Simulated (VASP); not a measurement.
# Zr16H4C in VASP: single point with PBE

Aim: the single point of Zr16H4C with PBE.

Everything below comes from runs of VASP 6.6.1. Logs are shortened: lines on timing, memory, paths and dates and some standing lists are left out, and cuts for length are marked.

## Step 1: The cell of the first run

The cell holds a slab with vacuum, 21 atoms: a = 6.467 Å, b = 6.467 Å, c = 27.556 Å, α = 90.00°, β = 90.00°, γ = 120.00°.

## Step 2: Single point, PBE

Contents of INCAR:

```
SYSTEM = Zr16H4C
  ALGO = Normal
  DIPOL = 0.5 0.5 0.503
  EDIFF = 1E-6
  ENCUT = 520
  GGA = PE
  GGA_COMPAT = .False.
  IDIPOL = 3
  ISIF = 2
  ISMEAR = 0
  LASPH = .True.
  LCHARG = .False.
  LDIPOL = .True.
  LREAL = .False.
  LWAVE = .False.
  NBANDS = 116
  NELM = 120
  NELMDL = -8
  PREC = Accurate
  SIGMA = 0.1
```

Contents of KPOINTS:

```
k-points
0
Gamma
  4 4 1
  0 0 0
```

Contents of POSCAR:

```
Zr16H4C
1.0
    6.4672522316      0.0000000000      0.0000000000
   -3.2336261158      5.6008047253      0.0000000000
    0.0000000000      0.0000000000     27.5559408194
Zr C H
16 1 4
Direct
    0.3333333333      0.1666666667      0.2903185216
    0.3333333333      0.6666666667      0.2903185216
    0.8333333333      0.1666666667      0.2903185216
    0.8333333333      0.6666666667      0.2903185216
    0.1666666667      0.3333333333      0.3840822206
    0.1666666667      0.8333333333      0.3840822206
    0.6666666667      0.3333333333      0.3840822206
    0.6666666667      0.8333333333      0.3840822206
    0.3333229941      0.1665462292      0.4808896819
    0.3333180310      0.6666773220      0.4808837339
    0.8331846854      0.1665304930      0.4809313036
    0.8332525368      0.6666061288      0.4808841100
    0.1667137914      0.3334046383      0.5690763827
    0.1666095579      0.8332639963      0.5692318090
    0.6666362764      0.3334524838      0.5692470518
    0.6664247362      0.8331515500      0.5693975140
    0.5103800796      0.8988071626      0.7345170474
    0.6978514419      0.9534188951      0.7278694499
    0.4608204678      0.8277104940      0.7713884766
    0.4852785648      1.0532932381      0.7303182006
    0.3974641989      0.7607114598      0.7082945093
```

Potentials or basis: VASP PAW PBE potentials, release 64 (Zr_sv, C, H).

The run is started by

```sh
> cat potpaw_PBE.64/Zr_sv/POTCAR potpaw_PBE.64/C/POTCAR potpaw_PBE.64/H/POTCAR > POTCAR
> mpirun -np 1 vasp_std > vasp.out
```

OUTCAR:

```text
SYSTEM = Zr16H4C
   EDIFF = 1E-6
   ENCUT = 520
   GGA = PE
   ISIF = 2
   ISMEAR = 0
   LASPH = .True.
   LREAL = .False.
   NELM = 120
   NELMDL = -8
   PREC = Accurate

 ion  position               nearest neighbor table
   1  0.333  0.167  0.290-   5 3.19   7 3.19   6 3.19   3 3.23   3 3.23   2 3.23   2 3.23   4 3.23
                             4 3.23
   2  0.333  0.667  0.290-   6 3.19   8 3.19   5 3.19   4 3.23   4 3.23   3 3.23   1 3.23   1 3.23
                             3 3.23
   3  0.833  0.167  0.290-   7 3.19   5 3.19   8 3.19   1 3.23   1 3.23   2 3.23   4 3.23   4 3.23
                             2 3.23
   4  0.833  0.667  0.290-   8 3.19   6 3.19   7 3.19   2 3.23   2 3.23   1 3.23   3 3.23   3 3.23
                             1 3.23
   5  0.167  0.333  0.384-   1 3.19   3 3.19   2 3.19   7 3.23   7 3.23   8 3.23   6 3.23   6 3.23
                             8 3.23  10 3.26   9 3.26  11 3.26
   6  0.167  0.833  0.384-   2 3.19   4 3.19   1 3.19   8 3.23   8 3.23   5 3.23   5 3.23   7 3.23
                             7 3.23   9 3.26  10 3.26  12 3.26
   7  0.667  0.333  0.384-   3 3.19   1 3.19   4 3.19   5 3.23   5 3.23   8 3.23   8 3.23   6 3.23
                             6 3.23  12 3.26   9 3.26  11 3.26
   8  0.667  0.833  0.384-   4 3.19   2 3.19   3 3.19   6 3.23   6 3.23   7 3.23   7 3.23   5 3.23
                             5 3.23  12 3.26  10 3.26  11 3.26
   9  0.333  0.167  0.481-  13 3.06  14 3.07  15 3.07  10 3.23  11 3.23  12 3.23  12 3.23  11 3.23
                            10 3.23   6 3.26   7 3.26   5 3.26
  10  0.333  0.667  0.481-  13 3.06  14 3.07  16 3.07  11 3.23   9 3.23  12 3.23  12 3.23   9 3.23
                            11 3.23   6 3.26   5 3.26   8 3.26
  11  0.833  0.167  0.481-  13 3.06  15 3.07  16 3.07  10 3.23   9 3.23  12 3.23  12 3.23   9 3.23
                            10 3.23   8 3.26   7 3.26   5 3.26
  12  0.833  0.667  0.481-  15 3.07  14 3.07  16 3.07  11 3.23  10 3.23   9 3.23   9 3.23  10 3.23
                            11 3.23   7 3.26   8 3.26   6 3.26
  13  0.167  0.333  0.569-  11 3.06  10 3.06   9 3.06  16 3.23  15 3.23  14 3.23  14 3.23  15 3.23
                            16 3.24
  14  0.167  0.833  0.569-   9 3.07  10 3.07  12 3.07  16 3.23  15 3.23  13 3.23  13 3.23  15 3.23
                            16 3.23
  15  0.667  0.333  0.569-  12 3.07  11 3.07   9 3.07  16 3.23  14 3.23  13 3.23  13 3.23  14 3.23
                            16 3.23
  16  0.666  0.833  0.569-  11 3.07  10 3.07  12 3.07  13 3.23  15 3.23  14 3.23  14 3.23  15 3.23
                            13 3.24
  17  0.510  0.899  0.735-  19 1.10  18 1.10  20 1.10  21 1.10
  18  0.698  0.953  0.728-  17 1.10
  19  0.461  0.828  0.771-  17 1.10
  20  0.485  0.053  0.730-  17 1.10
  21  0.397  0.761  0.708-  17 1.10

  LATTYP: Found a hexagonal cell.
 ALAT       =     6.4672522316
 C/A-ratio  =     4.2608421371

  Lattice vectors:

 A1 = (   6.4672522316,   0.0000000000,   0.0000000000)
 A2 = (  -3.2336261158,   5.6008047253,   0.0000000000)
 A3 = (   0.0000000000,   0.0000000000,  27.5559408194)

Analysis of symmetry for initial positions (statically):
=====================================================================
 Subroutine PRICEL returns:
 Original cell was already a primitive cell.

 Routine SETGRP: Setting up the symmetry group for a
 hexagonal supercell.

 Subroutine GETGRP returns: Found  1 space group operations
 (whereof  1 operations were pure point group operations)
 out of a pool of 24 trial point group operations.

The static configuration has the point symmetry C_1 .

Analysis of symmetry for dynamics (positions and initial velocities):
=====================================================================
 Subroutine PRICEL returns:
 Original cell was already a primitive cell.

 Routine SETGRP: Setting up the symmetry group for a
 hexagonal supercell.

 Subroutine GETGRP returns: Found  1 space group operations
 (whereof  1 operations were pure point group operations)
 out of a pool of 24 trial point group operations.

The dynamic configuration has the point symmetry C_1 .

 Subroutine INISYM returns: Found  1 space group operations
 (whereof  1 operations are pure point group operations),
 and found     1 'primitive' translations

----------------------------------------------------------------------------------------

                                     Primitive cell

  volume of cell :     998.1262

  direct lattice vectors                    reciprocal lattice vectors
     6.467252232  0.000000000  0.000000000     0.154625174  0.089272886  0.000000000
    -3.233626116  5.600804725  0.000000000     0.000000000  0.178545771  0.000000000
     0.000000000  0.000000000 27.555940819     0.000000000  0.000000000  0.036289815

  length of vectors
     6.467252232  6.467252232 27.555940819     0.178545771  0.178545771  0.036289815

  position of ions in fractional coordinates (direct lattice)
     0.333333333  0.166666667  0.290318522
     0.333333333  0.666666667  0.290318522
     0.833333333  0.166666667  0.290318522
     0.833333333  0.666666667  0.290318522
     0.166666667  0.333333333  0.384082221
     0.166666667  0.833333333  0.384082221
[... 13 lines left out ...]
     0.485278565  0.053293238  0.730318201
     0.397464199  0.760711460  0.708294509

  ion indices of the primitive-cell ions
   primitive index   ion index
                 1           1
                 2           2
                 3           3
                 4           4
                 5           5
                 6           6
[... 13 lines left out ...]
                20          20
                21          21

----------------------------------------------------------------------------------------

 KPOINTS: k-points

Automatic generation of k-mesh.
 Grid dimensions read from file:
 generate k-points for:    4    4    1

 Generating k-lattice:

  Cartesian coordinates                     Fractional coordinates (reciprocal lattice)
     0.038656293  0.022318221  0.000000000     0.250000000  0.000000000  0.000000000
     0.000000000  0.044636443  0.000000000     0.000000000  0.250000000  0.000000000
     0.000000000  0.000000000  0.036289815     0.000000000  0.000000000  1.000000000

  Length of vectors
     0.044636443  0.044636443  0.036289815

  Shift w.r.t. Gamma in fractional coordinates (k-lattice)
     0.000000000  0.000000000  0.000000000

 Subroutine IBZKPT returns following result:
 ===========================================

 Found     10 irreducible k-points:

 Following reciprocal coordinates:
            Coordinates               Weight
  0.000000  0.000000  0.000000      1.000000
  0.250000  0.000000  0.000000      2.000000
  0.000000  0.250000  0.000000      2.000000
 -0.250000  0.250000  0.000000      2.000000
  0.500000  0.000000  0.000000      1.000000
  0.000000  0.500000  0.000000      1.000000
  0.500000  0.500000  0.000000      1.000000
  0.250000  0.250000  0.000000      2.000000
 -0.250000  0.500000  0.000000      2.000000
  0.500000  0.250000  0.000000      2.000000
   k-points           NKPTS =     10   k-points in BZ     NKDIM =     10   number of bands    NBANDS=    116
   number of dos      NEDOS =    301   number of ions     NIONS =     21
   total plane-waves  NPLWV = 483840
   dimension x,y,z NGX =    48 NGY =   48 NGZ =  210
   dimension x,y,z NGXF=    96 NGYF=   96 NGZF=  420
   ions per type =              16   1   4
   NGX,Y,Z   is equivalent  to a cutoff of  12.34, 12.34, 12.67 a.u.
   NGXF,Y,Z  is equivalent  to a cutoff of  24.68, 24.68, 25.34 a.u.
 SYSTEM =  Zr16H4C
   PREC   = accura    normal or accurate (medium, high low for compatibility)
   ISTART =      0    job   : 0-new  1-cont  2-samecut
   ICHARG =      2    charge: 1-file 2-atom 10-const
   ISPIN  =      1    spin polarized calculation?
   LNONCOLLINEAR =      F non collinear calculations
   LSORBIT =      F    spin-orbit coupling
   LASPH  =      T    aspherical Exc in radial PAW
   ENCUT  =  520.0 eV  38.22 Ry    6.18 a.u.  12.02 12.02 51.24*2*pi/ulx,y,z
   NELM   =    120;   NELMIN=  2; NELMDL= -8     # of ELM steps
   EDIFF  = 0.1E-05   stopping-criterion for ELM
   LREAL  =      F    real-space projection
   EDIFFG = 0.1E-04   stopping-criterion for IOM
   NSW    =      0    number of steps for IOM
   IBRION =     -1    ionic relax: 0-MD 1-quasi-New 2-CG
   NFREE  =      0    steps in history (QN), initial steepest desc. (CG)
   ISIF   =      2    stress and relaxation
   ISYM   =      2    0-nonsym 1-usesym 2-fastsym
   POTIM  = 0.5000    time-step for ionic-motion
   TEBEG  =    0.0;   TEEND  =   0.0 temperature during run
   PSTRESS=    0.0 pullay stress
   NELECT =     200.0000    total number of electrons
   NUPDOWN=      -1.0000    fix difference up-down
   EMIN   =  10.00;   EMAX   =-10.00  energy-range for DOS
   EFERMI =   0.00;   METHOD = LEGACY
   ISMEAR =     0;   SIGMA  =   0.10  broadening in eV -4-tet -1-fermi 0-gaus
   EFERMI_NEDOS =   21; number of points for ismear=-14 and -15
   IALGO  =     38    algorithm
   IMIX   =      4    mixing-type and parameters
     AMIX     =   0.40;   BMIX     =  1.00
     AMIX_MAG =   1.60;   BMIX_MAG =  1.00
  volume/ion in A,a.u.               =      47.53       320.75
  Fermi-wavevector in a.u.,A,eV,Ry     =   0.957980  1.810319 12.486410  0.917725
  Thomas-Fermi vector in A             =   2.087046
   LORBIT       =      0    0 simple, 1 ext, 2 COOP (PROOUT), +10 PAW based schemes
   GGA     = PE    functional components
   LHFCALC =     F    Hartree Fock is set to
   AEXX    =    0.0000 exact exchange contribution
   IVDW    =     0    specifies the selected vdW correction
   LEPSILON=     F    determine dielectric tensor
   LRPA    =     F    only Hartree local field effects (RPA)
 non-spin polarized calculation
 Gauss-broadening in eV      SIGMA  =   0.10
  energy-cutoff  :      520.00
  volume of cell :      998.13
 maximum number of plane-waves:     26912
   NGX = 25   NGY = 25   NGZ =103

 dipolmoment           0.000000      0.000000      0.109922 electrons x Angstroem

 number of electron     200.0000005 magnetization

 dipolmoment           0.000000      0.000000     -0.006036 electrons x Angstroem

 Free energy of the ion-electron system (eV)
  ---------------------------------------------------
  ext. energy  EPLUGINS =         0.00000000
  ---------------------------------------------------
  free energy    TOTEN  =      -153.06838482 eV

  energy without entropy =     -152.93370194  energy(sigma->0) =     -153.00104338

 E-fermi :   0.9694     XC(G=0):  -5.2710

 val. band max:        0.9610734944   @ k =  -0.2500   0.2500   0.0000
 cond. band min:       0.9979977487   @ k =   0.5000   0.0000   0.0000
 fundamental gap:      0.0369242544
 Fermi energy:         0.9694422709

 k-point     1 :       0.0000    0.0000    0.0000
  band No.  band energies     occupation
      1     -48.0642      2.00000
      2     -48.0001      2.00000
      3     -47.9790      2.00000
      4     -47.9789      2.00000
      5     -47.9788      2.00000
      6     -47.9126      2.00000
[... 104 lines left out ...]
    111       1.9904      0.00000
    112       1.9905      0.00000
[... 1033 lines left out ...]
    111       1.5638      0.00000
    112       1.5942      0.00000
 [bands above 112 left out]

------------------------ aborting loop because EDIFF is reached ----------------------------------------

 vacuum level on the upper side and lower side of the slab       (xc-potential included)        -0.020         0.010

  FORCE on cell =-STRESS in cart. coord.  units (eV):
  Direction    XX          YY          ZZ          XY          YZ          ZX
  --------------------------------------------------------------------------------------
  -------------------------------------------------------------------------------------
  Total       -6.9880358     -6.9610113     -5.8585879      0.0071391     -0.0023483      0.0113325
  in kB      -11.2170907    -11.1737114     -9.4041177      0.0114596     -0.0037695      0.0181908
  external PRESSURE =     -10.5983066 kB  Pullay stress =       0.0000000 kB

 VOLUME and BASIS-vectors are now :
 -----------------------------------------------------------------------------
  energy-cutoff  :      520.00
  volume of cell :      998.13
      direct lattice vectors                 reciprocal lattice vectors
     6.467252232  0.000000000  0.000000000     0.154625174  0.089272886  0.000000000
    -3.233626116  5.600804725  0.000000000     0.000000000  0.178545771  0.000000000
     0.000000000  0.000000000 27.555940819     0.000000000  0.000000000  0.036289815

 POSITION                                       TOTAL-FORCE (eV/Angst)
 -----------------------------------------------------------------------------------
      1.61681      0.93347      8.00000        -0.001537      0.000578      0.553563
     -0.00000      3.73387      8.00000        -0.000217     -0.001744      0.552484
      4.85044      0.93347      8.00000         0.001448      0.000729      0.553741
      3.23363      3.73387      8.00000         0.000135      0.000013      0.551658
      0.00000      1.86693     10.58375        -0.000260     -0.000617     -0.556556
     -1.61681      4.66734     10.58375        -0.000656      0.000169     -0.559353
[... 13 lines left out ...]
      2.96609      0.29849     20.12461        -0.012165      0.018038     -0.002015
      0.11064      4.26060     19.51772        -0.009780     -0.026124     -0.024202
 -----------------------------------------------------------------------------------
    total drift:                               -0.000034      0.000095     -0.000169

  FREE ENERGIE OF THE ION-ELECTRON SYSTEM (eV)
  ---------------------------------------------------
  free  energy   TOTEN  =      -153.0683848200 eV

  energy  without entropy=     -152.9337019378  energy(sigma->0) =     -153.00104338

 vacuum level on the upper side and lower side of the slab         5.114         5.091
```

Wall time 90 min (1 thread of AMD EPYC 9755, shared host); peak memory 1.4 GiB.

What came out:

| Item | Value |
| --- | --- |
| Free energy | -153.0684 eV |
| Largest force | 0.559 eV/Å |
| Band gap on the k mesh | zero (bands 100 and 101 overlap by 0.84 eV) |

Forces on the atoms (eV/Å):
```
Zr  -0.002  0.001  0.554
Zr   0.000 -0.002  0.552
Zr   0.001  0.001  0.554
Zr   0.000  0.000  0.552
Zr   0.000 -0.001 -0.557
Zr  -0.001  0.000 -0.559
Zr   0.000  0.000 -0.557
Zr   0.000  0.001 -0.556
Zr   0.004 -0.003 -0.001
Zr   0.004  0.008  0.007
Zr  -0.004 -0.008  0.005
Zr  -0.004  0.004  0.017
Zr   0.001 -0.001  0.009
Zr  -0.003  0.000 -0.004
Zr  -0.001  0.001 -0.003
Zr   0.003 -0.001 -0.012
C    0.000  0.012 -0.008
H    0.025  0.009 -0.003
H   -0.002 -0.014  0.037
H   -0.012  0.018 -0.002
H   -0.010 -0.026 -0.024
```

The gap in the log of VASP goes by the Fermi energy; the results here count the filled bands.